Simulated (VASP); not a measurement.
# ZrTi2B3 (P6/mmm) in VASP: notebook

ZrTi2B3 is run at these levels: PBE; tasks: single point.

Everything below comes from runs of VASP 6.6.1. Logs are shortened: lines on timing, memory, paths and dates and some standing lists are left out, and cuts for length are marked.

## Step 1: The cell of the first run

The structure is hexagonal, space group P6/mmm (No. 191). The conventional cell has a = 4.950 Å, b = 4.950 Å, c = 3.528 Å, α = 90.00°, β = 90.00°, γ = 120.00°. Within 3.6 Å of Zr (site symmetry 6/mmm) lie 6 B at 2.48 Å and 12 Ti at 3.36 Å and 2 Zr at 3.53 Å. Within 3.0 Å of Ti (site symmetry -6m2) lie 6 B at 2.27 Å and 3 Ti at 2.86 Å. Within 3.0 Å of B (site symmetry mmm) lie 4 Ti at 2.27 Å and 2 Zr at 2.48 Å and 4 B at 2.48 Å.

The cell was generated, and may not be a known phase.

## Step 2: Single point, PBE

File INCAR:

```
SYSTEM = ZrTi2B3
  PREC = Accurate
  ENCUT = 500
  EDIFF = 1E-6
  ISMEAR = 0
  SIGMA = 0.1
  LREAL = .FALSE.
  LASPH = .TRUE.
  NELM = 120
  ALGO = Normal
  ISIF = 2
  LWAVE = .FALSE.
  LCHARG = .FALSE.
  GGA = PE
  NBANDS = 32
  GGA_COMPAT = .FALSE.
```

File KPOINTS:

```
Automatic mesh
0
G
  6 6 6
  0 0 0
```

File POSCAR:

```
ZrTi2B3
1.0
    4.9504185174      0.0000000000      0.0000000000
   -2.4752092587      4.2871881954      0.0000000000
    0.0000000000      0.0000000000      3.5284350429
Zr Ti B
1 2 3
Direct
    0.0000000000      0.0000000000      0.5000000000
    0.6666666667      0.3333333333      0.0000000000
    0.3333333333      0.6666666667      0.0000000000
    0.5000000000      0.5000000000      0.5000000000
    0.5000000000      0.0000000000      0.5000000000
    0.0000000000      0.5000000000      0.5000000000
```

Potentials or basis: VASP PAW PBE potentials, release 64 (Zr_sv, Ti_sv, B).

Command:

```bash
cat potpaw_PBE.64/Zr_sv/POTCAR potpaw_PBE.64/Ti_sv/POTCAR potpaw_PBE.64/B/POTCAR > POTCAR
mpirun -np 1 vasp_std > vasp.out
```

OUTCAR:

```text
SYSTEM = ZrTi2B3
   PREC = Accurate
   ENCUT = 500
   EDIFF = 1E-6
   ISMEAR = 0
   LREAL = .FALSE.
   LASPH = .TRUE.
   NELM = 120
   ISIF = 2
   GGA = PE

 ion  position               nearest neighbor table
   1  0.000  0.000  0.500-   4 2.48   6 2.48   6 2.48   4 2.48   5 2.48   5 2.48   3 3.36   3 3.36
                             2 3.36   2 3.36   3 3.36   2 3.36   3 3.36   2 3.36   3 3.36   2 3.36
   2  0.667  0.333  0.000-   5 2.27   5 2.27   6 2.27   6 2.27   4 2.27   4 2.27   3 2.86   3 2.86
                             3 2.86   1 3.36   1 3.36   1 3.36   1 3.36   1 3.36   1 3.36
   3  0.333  0.667  0.000-   5 2.27   5 2.27   6 2.27   6 2.27   4 2.27   4 2.27   2 2.86   2 2.86
                             2 2.86   1 3.36   1 3.36   1 3.36   1 3.36   1 3.36   1 3.36
   4  0.500  0.500  0.500-   2 2.27   3 2.27   2 2.27   3 2.27   1 2.48   1 2.48
   5  0.500  0.000  0.500-   2 2.27   3 2.27   2 2.27   3 2.27   1 2.48   1 2.48
   6  0.000  0.500  0.500-   2 2.27   3 2.27   2 2.27   3 2.27   1 2.48   1 2.48

  LATTYP: Found a hexagonal cell.
 ALAT       =     4.9504185174
 C/A-ratio  =     0.7127548975

  Lattice vectors:

 A1 = (   4.9504185174,   0.0000000000,   0.0000000000)
 A2 = (  -2.4752092587,   4.2871881954,   0.0000000000)
 A3 = (   0.0000000000,   0.0000000000,   3.5284350429)

Analysis of symmetry for initial positions (statically):
=====================================================================
 Subroutine PRICEL returns:
 Original cell was already a primitive cell.

 Routine SETGRP: Setting up the symmetry group for a
 hexagonal supercell.

 Subroutine GETGRP returns: Found 24 space group operations
 (whereof 24 operations were pure point group operations)
 out of a pool of 24 trial point group operations.

The static configuration has the point symmetry D_6h.

Analysis of symmetry for dynamics (positions and initial velocities):
=====================================================================
 Subroutine PRICEL returns:
 Original cell was already a primitive cell.

 Routine SETGRP: Setting up the symmetry group for a
 hexagonal supercell.

 Subroutine GETGRP returns: Found 24 space group operations
 (whereof 24 operations were pure point group operations)
 out of a pool of 24 trial point group operations.

The dynamic configuration has the point symmetry D_6h.

 Subroutine INISYM returns: Found 24 space group operations
 (whereof 24 operations are pure point group operations),
 and found     1 'primitive' translations

----------------------------------------------------------------------------------------

                                     Primitive cell

  volume of cell :      74.8853

  direct lattice vectors                    reciprocal lattice vectors
     4.950418517  0.000000000  0.000000000     0.202003123  0.116626557  0.000000000
    -2.475209259  4.287188195  0.000000000     0.000000000  0.233253115  0.000000000
     0.000000000  0.000000000  3.528435043     0.000000000  0.000000000  0.283411764

  length of vectors
     4.950418517  4.950418517  3.528435043     0.233253115  0.233253115  0.283411764

  position of ions in fractional coordinates (direct lattice)
     0.000000000  0.000000000  0.500000000
     0.666666667  0.333333333  0.000000000
     0.333333333  0.666666667  0.000000000
     0.500000000  0.500000000  0.500000000
     0.500000000  0.000000000  0.500000000
     1.000000000  0.500000000  0.500000000

  ion indices of the primitive-cell ions
   primitive index   ion index
                 1           1
                 2           2
                 3           3
                 4           4
                 5           5
                 6           6

----------------------------------------------------------------------------------------

 KPOINTS: Automatic mesh

Automatic generation of k-mesh.
 Grid dimensions read from file:
 generate k-points for:    6    6    6

 Generating k-lattice:

  Cartesian coordinates                     Fractional coordinates (reciprocal lattice)
     0.033667187  0.019437760  0.000000000     0.166666667  0.000000000  0.000000000
     0.000000000  0.038875519  0.000000000     0.000000000  0.166666667  0.000000000
     0.000000000  0.000000000  0.047235294     0.000000000  0.000000000  0.166666667

  Length of vectors
     0.038875519  0.038875519  0.047235294

  Shift w.r.t. Gamma in fractional coordinates (k-lattice)
     0.000000000  0.000000000  0.000000000

 Subroutine IBZKPT returns following result:
 ===========================================

 Found     28 irreducible k-points:

 Following reciprocal coordinates:
            Coordinates               Weight
  0.000000  0.000000  0.000000      1.000000
  0.166667  0.000000  0.000000      6.000000
  0.333333  0.000000  0.000000      6.000000
  0.500000  0.000000  0.000000      3.000000
  0.166667  0.166667  0.000000      6.000000
  0.333333  0.166667  0.000000     12.000000
[... 16 lines left out ...]
  0.166667  0.000000  0.500000      6.000000
  0.333333  0.000000  0.500000      6.000000
 [... further k-points ...]
   k-points           NKPTS =     28   k-points in BZ     NKDIM =     28   number of bands    NBANDS=     32
   number of dos      NEDOS =    301   number of ions     NIONS =      6
   total plane-waves  NPLWV =  36288
   dimension x,y,z NGX =    36 NGY =   36 NGZ =   28
   dimension x,y,z NGXF=    72 NGYF=   72 NGZF=   56
   ions per type =               1   2   3
   NGX,Y,Z   is equivalent  to a cutoff of  12.09, 12.09, 13.19 a.u.
   NGXF,Y,Z  is equivalent  to a cutoff of  24.18, 24.18, 26.38 a.u.
 SYSTEM =  ZrTi2B3
   PREC   = accura    normal or accurate (medium, high low for compatibility)
   ISTART =      0    job   : 0-new  1-cont  2-samecut
   ICHARG =      2    charge: 1-file 2-atom 10-const
   ISPIN  =      1    spin polarized calculation?
   LNONCOLLINEAR =      F non collinear calculations
   LSORBIT =      F    spin-orbit coupling
   LASPH  =      T    aspherical Exc in radial PAW
   ENCUT  =  500.0 eV  36.75 Ry    6.06 a.u.   9.03  9.03  6.43*2*pi/ulx,y,z
   NELM   =    120;   NELMIN=  2; NELMDL= -5     # of ELM steps
   EDIFF  = 0.1E-05   stopping-criterion for ELM
   LREAL  =      F    real-space projection
   EDIFFG = 0.1E-04   stopping-criterion for IOM
   NSW    =      0    number of steps for IOM
   IBRION =     -1    ionic relax: 0-MD 1-quasi-New 2-CG
   NFREE  =      0    steps in history (QN), initial steepest desc. (CG)
   ISIF   =      2    stress and relaxation
   ISYM   =      2    0-nonsym 1-usesym 2-fastsym
   POTIM  = 0.5000    time-step for ionic-motion
   TEBEG  =    0.0;   TEEND  =   0.0 temperature during run
   PSTRESS=    0.0 pullay stress
   NELECT =      45.0000    total number of electrons
   NUPDOWN=      -1.0000    fix difference up-down
   EMIN   =  10.00;   EMAX   =-10.00  energy-range for DOS
   EFERMI =   0.00;   METHOD = LEGACY
   ISMEAR =     0;   SIGMA  =   0.10  broadening in eV -4-tet -1-fermi 0-gaus
   EFERMI_NEDOS =   21; number of points for ismear=-14 and -15
   IALGO  =     38    algorithm
   IMIX   =      4    mixing-type and parameters
     AMIX     =   0.40;   BMIX     =  1.00
     AMIX_MAG =   1.60;   BMIX_MAG =  1.00
  volume/ion in A,a.u.               =      12.48        84.23
  Fermi-wavevector in a.u.,A,eV,Ry     =   1.381487  2.610632 25.966805  1.908506
  Thomas-Fermi vector in A             =   2.506267
   LORBIT       =      0    0 simple, 1 ext, 2 COOP (PROOUT), +10 PAW based schemes
   GGA     = PE    functional components
   LHFCALC =     F    Hartree Fock is set to
   AEXX    =    0.0000 exact exchange contribution
   IVDW    =     0    specifies the selected vdW correction
   LEPSILON=     F    determine dielectric tensor
   LRPA    =     F    only Hartree local field effects (RPA)
 non-spin polarized calculation
 Gauss-broadening in eV      SIGMA  =   0.10
  energy-cutoff  :      500.00
  volume of cell :       74.89
 maximum number of plane-waves:      1914
   NGX = 19   NGY = 19   NGZ = 13

 number of electron      45.0000005 magnetization

 Free energy of the ion-electron system (eV)
  ---------------------------------------------------
  ext. energy  EPLUGINS =         0.00000000
  ---------------------------------------------------
  free energy    TOTEN  =       -46.47917445 eV

  energy without entropy =      -46.45338574  energy(sigma->0) =      -46.46628010

 E-fermi :   7.9657     XC(G=0): -11.8089

 val. band max:        7.9655187753   @ k =   0.1667   0.1667   0.0000
 cond. band min:       7.9840329325   @ k =   0.3333   0.0000   0.1667
 fundamental gap:      0.0185141572
 Fermi energy:         7.9656938664

 k-point     1 :       0.0000    0.0000    0.0000
  band No.  band energies     occupation
      1     -48.0002      2.00000
      2     -47.9238      2.00000
      3     -40.3556      2.00000
      4     -24.3790      2.00000
      5     -24.3456      2.00000
      6     -24.3456      2.00000
[... 24 lines left out ...]
     31      11.8681      0.00000
     32      13.1903      0.00000

 k-point     2 :       0.1667    0.0000    0.0000
  band No.  band energies     occupation
      1     -47.9957      2.00000
      2     -47.9283      2.00000
      3     -40.3556      2.00000
      4     -24.3734      2.00000
      5     -24.3526      2.00000
      6     -24.3322      2.00000
[... 24 lines left out ...]
     31      12.2768      0.00000
     32      12.9879      0.00000

 k-point     3 :       0.3333    0.0000    0.0000
  band No.  band energies     occupation
      1     -47.9841      2.00000
      2     -47.9400      2.00000
      3     -40.3558      2.00000
      4     -24.3657      2.00000
      5     -24.3590      2.00000
      6     -24.3052      2.00000
[... 24 lines left out ...]
     31      12.4974      0.00000
     32      13.0064      0.00000

 k-point     4 :       0.5000    0.0000    0.0000
  band No.  band energies     occupation
      1     -47.9748      2.00000
      2     -47.9494      2.00000
      3     -40.3558      2.00000
      4     -24.3718      2.00000
      5     -24.3475      2.00000
      6     -24.3166      2.00000
[... 24 lines left out ...]
     31      12.1342      0.00000
     32      13.1652      0.00000

 k-point     5 :       0.1667    0.1667    0.0000
  band No.  band energies     occupation
      1     -47.9875      2.00000
      2     -47.9366      2.00000
      3     -40.3557      2.00000
      4     -24.3641      2.00000
      5     -24.3632      2.00000
      6     -24.3050      2.00000
[... 584 lines left out ...]
     31      12.0675      0.00000
     32      13.0074      0.00000

 k-point    22 :       0.0000    0.0000    0.5000
  band No.  band energies     occupation
      1     -47.9957      2.00000
      2     -47.9190      2.00000
      3     -40.3421      2.00000
      4     -24.4622      2.00000
      5     -24.3670      2.00000
      6     -24.3383      2.00000
[... 24 lines left out ...]
     31      12.0907      0.00000
     32      12.3271      0.00000

 k-point    23 :       0.1667    0.0000    0.5000
  band No.  band energies     occupation
      1     -47.9912      2.00000
      2     -47.9235      2.00000
      3     -40.3421      2.00000
      4     -24.4573      2.00000
      5     -24.3727      2.00000
      6     -24.3445      2.00000
[... 24 lines left out ...]
     31      11.8651      0.00000
     32      12.6953      0.00000

 k-point    24 :       0.3333    0.0000    0.5000
  band No.  band energies     occupation
      1     -47.9795      2.00000
      2     -47.9353      2.00000
      3     -40.3420      2.00000
      4     -24.4440      2.00000
      5     -24.3874      2.00000
      6     -24.3561      2.00000
[... 24 lines left out ...]
     31      11.8746      0.00000
     32      12.8807      0.00000

 [... further k-points ...]
[... 5 lines left out ...]
  --------------------------------------------------------------------------------------
  -------------------------------------------------------------------------------------
  Total        0.1027308      0.1027308     -0.0170460     -0.0000000      0.0000000      0.0000000
  in kB        2.1979336      2.1979336     -0.3646995     -0.0000000      0.0000000      0.0000000
  external PRESSURE =       1.3437225 kB  Pullay stress =       0.0000000 kB

 VOLUME and BASIS-vectors are now :
 -----------------------------------------------------------------------------
  energy-cutoff  :      500.00
  volume of cell :       74.89
      direct lattice vectors                 reciprocal lattice vectors
     4.950418517  0.000000000  0.000000000     0.202003123  0.116626557  0.000000000
    -2.475209259  4.287188195  0.000000000     0.000000000  0.233253115  0.000000000
     0.000000000  0.000000000  3.528435043     0.000000000  0.000000000  0.283411764

 POSITION                                       TOTAL-FORCE (eV/Angst)
 -----------------------------------------------------------------------------------
      0.00000      0.00000      1.76422        -0.000000     -0.000000     -0.000000
      2.47521      1.42906      0.00000        -0.000000      0.000000     -0.000000
     -0.00000      2.85813      0.00000         0.000000      0.000000      0.000000
      1.23760      2.14359      1.76422        -0.000000     -0.000000     -0.000000
      2.47521      0.00000      1.76422        -0.000000     -0.000000     -0.000000
     -1.23760      2.14359      1.76422        -0.000000     -0.000000     -0.000000
 -----------------------------------------------------------------------------------
    total drift:                               -0.000000      0.000000      0.000000

  FREE ENERGIE OF THE ION-ELECTRON SYSTEM (eV)
  ---------------------------------------------------
  free  energy   TOTEN  =       -46.4791744540 eV

  energy  without entropy=      -46.4533857446  energy(sigma->0) =      -46.46628010
```

It used 98 s of CPU time on 1 thread of Intel Xeon 8481C, with other jobs on the host.

Results:

| Property | Result |
| --- | --- |
| Free energy | -46.4792 eV |
| Pressure | 0.1 GPa |
| Band gap on the k mesh | zero (an odd number of electrons rules out a gap without spin polarisation) |

Stress tensor (GPa, compression positive):
```
 0.22  0.00  0.00
 0.00  0.22  0.00
 0.00  0.00 -0.04
```

Caveat: an odd number of electrons without spin polarisation forces a metal; a magnetic or distorted state may lie lower.

## Step 3: Single point, PBE

This run uses another cell than the first one, of 12.40 Å³/atom.

File INCAR:

```
SYSTEM = ZrTi2B3
ALGO = Normal
EDIFF = 1E-6
ENCUT = 500
GGA = PE
GGA_COMPAT = .FALSE.
ISIF = 2
ISMEAR = 0
LASPH = .TRUE.
LCHARG = .TRUE.
LELF = .TRUE.
LREAL = .FALSE.
LVHAR = .TRUE.
LWAVE = .FALSE.
NBANDS = 32
NELM = 120
PREC = Accurate
SIGMA = 0.2
```

File KPOINTS:

```
k-points
0
G
  5 5 3
  0 0 0
```

File POSCAR:

```
ZrTi2B3
1.0
    4.2892662334      0.0000000000      0.0000000000
   -2.1446331167      3.7146135217      0.0000000000
    0.0000000000      0.0000000000      4.6692294438
Zr Ti B
1 2 3
Direct
    0.0000000000      0.0000000000      0.0000000000
    0.3333333333      0.6666666667      0.5000000000
    0.6666666667      0.3333333333      0.5000000000
    0.0000000000      0.0000000000      0.5000000000
    0.3333333333      0.6666666667      0.0000000000
    0.6666666667      0.3333333333      0.0000000000
```

Potentials or basis: VASP PAW PBE potentials, release 64 (Zr_sv, Ti_sv, B).

Command:

```bash
cat potpaw_PBE.64/Zr_sv/POTCAR potpaw_PBE.64/Ti_sv/POTCAR potpaw_PBE.64/B/POTCAR > POTCAR
mpirun -np 1 vasp_std > vasp.out
```

Run time: 28 s. Hardware: 1 thread of Intel Xeon 8481C, shared host; peak memory 0.19 GiB.

Results (log left out):

```yaml
Free_energy: -42.9179 eV
Pressure: 0.4 GPa
Band_gap_on_the_k_mesh: zero (an odd number of electrons rules out a gap without spin polarisation)
```

Stress tensor (GPa, compression positive):
```
 0.64  0.00  0.00
 0.00  0.64  0.00
 0.00  0.00 -0.15
```

Levels at points of the mesh, in eV from the Fermi level:
```tsv
k point	band 21	band 22	band 23	band 24	band 25	band 26
(0.00, 0.00, 0.00)	-0.03	-0.03	0.56	0.56	1.06	1.06
```

Caveat: the k points lie up to 0.45 Å⁻¹ apart, too coarse for converged energies and pressures of a metal; an odd number of electrons without spin polarisation forces a metal; a magnetic or distorted state may lie lower.

The gap in the log of VASP goes by the Fermi energy; the results here count the filled bands.